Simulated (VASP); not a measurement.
Set up this calculation in VASP 6.6.1, as the native input.

| Item | Value |
| --- | --- |
| Task | single point |
| Functional | PBE |
| Potentials or basis | VASP PAW PBE potentials, release 64 (Ra_sv, S) |
| Cutoff | 500 eV |
| k mesh | 6 × 6 × 6 |
| Occupations | gaussian, width 0.05 eV |
| Spin | no spin polarisation |
| Dipole correction | no |
| Further INCAR settings | ALGO = Normal; EDIFF = 1e-06; NBANDS = 15 |

The structure of RaS lies in POSCAR:

```
RaS
1.0
    4.1861164677      0.0000000000      0.0000000000
    0.0000000000      4.1861164677      0.0000000000
    0.0000000000      0.0000000000      4.1861164677
Ra S
1 1
Direct
    0.0000000000      0.0000000000      0.0000000000
    0.5000000000      0.5000000000      0.5000000000
```

These files were run (other wordings do the same):

INCAR

```
SYSTEM = RaS
  PREC = Accurate
  ENCUT = 500
  EDIFF = 1E-6
  ISMEAR = 0
  SIGMA = 0.05
  LREAL = .FALSE.
  LASPH = .TRUE.
  NELM = 120
  ALGO = Normal
  ISIF = 2
  LWAVE = .FALSE.
  LCHARG = .TRUE.
  GGA = PE
  LELF = .TRUE.
  LVHAR = .TRUE.
  NBANDS = 15
  GGA_COMPAT = .FALSE.
```

KPOINTS

```
Automatic mesh
0
G
  6 6 6
  0 0 0
```

Potentials or basis: VASP PAW PBE potentials, release 64 (Ra_sv, S).

Launch:

```sh
$ cat potpaw_PBE.64/Ra_sv/POTCAR potpaw_PBE.64/S/POTCAR > POTCAR
$ mpirun -np 1 vasp_std > vasp.out
```

It gave:

```json
{"Pressure": "-5.1 GPa", "Band gap on the k mesh": "1.95 eV (least direct gap 2.02 eV)"}
```

Caveat: the cell stands under tension; spin-orbit coupling is left out, which moves the levels of the heavy elements.

Wall time 11 s on 1 thread of Intel(R) Xeon(R) Platinum 8488C (Sapphire Rapids), on a shared host, peak memory 0.19 GiB.
